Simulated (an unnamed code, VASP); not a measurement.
# Two plane-wave programs on GeW4

The input INCAR:

```
PREC = Accurate
ENCUT = 600
EDIFF = 1E-6
ISMEAR = 0
SIGMA = 0.1
LREAL = False
LASPH = True
NELM = 80
ALGO = Normal
ISIF = 3
LWAVE = False
LCHARG = False
GGA = PE
IBRION = 2
NSW = 90
EDIFFG = -0.04
```

Contents of KPOINTS:

```
Automatic mesh
0
Gamma
  4 4 4
```

Contents of POSCAR:

```
GeW4
1.0
   -3.0312276800      3.0312276800      3.0312276800
    3.0312276800     -3.0312276800      3.0312276800
    3.0312276800      3.0312276800     -3.0312276800
Ge W
1 4
Direct
    0.0000000000      0.0000000000      0.0000000000
    0.3495999900      0.3495999900      0.3495999900
    0.6504000100      0.0000000000      0.0000000000
    0.0000000000      0.0000000000      0.6504000100
    0.0000000000      0.6504000100      0.0000000000
```

Input for the unnamed code:

```yaml
crystal:
  lattice:
    - [-3.03122768, 3.03122768, 3.03122768]
    - [3.03122768, -3.03122768, 3.03122768]
    - [3.03122768, 3.03122768, -3.03122768]
  atoms:
    - { symbol: Ge, position: [0.0, 0.0, 0.0] }
    - { symbol: W, position: [0.34959999, 0.34959999, 0.34959999] }
    - { symbol: W, position: [0.65040001, 0.0, 0.0] }
    - { symbol: W, position: [0.0, 0.0, 0.65040001] }
    - { symbol: W, position: [0.0, 0.65040001, 0.0] }
basis:
  ecutwfc: 420
kpoints:
  mp_grid: { grid: [4, 4, 4] }
hamiltonian:
  xc: pbe
scf:
  occupations: { method: gaussian, width: 0.1 }
  lower_state_search: "off"
output:
  forces: true
  stress: true
  eigenvalues: true
relax:
  adjacent_minimum: "off"
  f_tol: 0.04
  max_steps: 70
  cell: { stress_tol: 0.4 }
```

Change from the starting cell: species swapped into the GeF4 type (I-43m, No. 217).

Alike in both runs: task relaxation of cell and atoms; functional PBE; k mesh 4 × 4 × 4; occupations gaussian, width 0.1 eV; no spin polarisation.

```csv
,VASP,unnamed code
version,VASP 6.6.1,unnamed code
potentials or method,"VASP PAW PBE potentials, release 64 (Ge_d, W_sv)","scalar-relativistic, plane waves, PAW"
plane-wave cutoff (eV),600,420
valence electrons in the cell,70,70
```

|  | VASP | unnamed code | unnamed code less VASP |
| --- | --- | --- | --- |
| gap on the k mesh at the Fermi level, each at its own relaxed structure (eV) | none | none | - |
| relaxed volume (Å³/atom) | 18.85 | 18.82 | -0.031 |
| relaxed length of the cell vector where the two differ most in proportion (Å) | 4.966 | 4.963 | -0.0027 |

A gap of «none» marks a metal or a gap that the smearing closes.

The k mesh is coarse, so the values compare programs but aren't converged. Spin-orbit coupling is off throughout. Noted on VASP's run: the volume moved by over 15 %.

How long it took:

- unnamed code: 29 s of wall time on 1 thread of an Arm Neoverse V1, started by `dft run input.yaml --threads 1 --pin off --max-ram 2560MiB --backend cpu --events-out ev --progress --plain --runs-dir out`.

Each run was timed once on a shared host, so it is rough. The unnamed code's time covers its whole relaxation, of 7 steps. The unnamed code was a development build.
